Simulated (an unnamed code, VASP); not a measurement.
## PbS in VASP and in the unnamed code

```xyz
2
Lattice="2.1541 1.2437 3.5196 -2.1541 1.2437 3.5196 0.0000 -2.4873 3.5196" Properties=species:S:1:pos:R:3 pbc="T T T"
Pb    0.0000    0.0000   10.3537
S     0.0000    0.0000    5.0158
```

Alike in both runs: task single point; functional HSE06; k mesh 6 × 6 × 6; occupations fermi-dirac, width 0.05 eV; no spin polarisation.

|  | VASP | unnamed code |
| --- | --- | --- |
| version | VASP 6.6.1 | unnamed code |
| potentials or method | VASP PAW PBE potentials, release 64 (Pb_d, S) | unnamed-code PAW |
| plane-wave cutoff (eV) | 520 | 420 |
| valence electrons in the cell | 20 | 20 |

VASP gave:

| Quantity | Value |
| --- | --- |
| gap on the k mesh at the Fermi level (eV) | 1.11 |
| least direct gap on the mesh (eV) | 1.11 |
| pressure (GPa) | -3.2 |
| rms of the force components (eV/Å) | 0.015 |

What did the unnamed code give for the same quantities?

gap on the k mesh at the Fermi level (eV): 1.11; least direct gap on the mesh (eV): 1.11; pressure (GPa): -3.1; rms of the force components (eV/Å): 0.016.

Atom by atom the forces differ by 0.001 eV/Å (rms over components).

Spin-orbit coupling is off throughout.

Time and hardware:

|  | VASP | unnamed code |
| --- | --- | --- |
| wall time | not given | 25 s |
| run on | 2 cores (one MPI rank each) | 2 threads |
| processor | Intel Xeon 6975P-C (Granite Rapids) | AMD EPYC 7R13 (Zen 3) |
| GPUs | none | 1 NVIDIA H100 GPU |
| launch command | `mpirun -np 2 vasp_std > vasp.out` | not recorded |

Each time is that of a single run on a host shared with other jobs, which can slow it. A run may also have computed things that aren't shown. The unnamed code was a development build. These times show the scale of the cost.
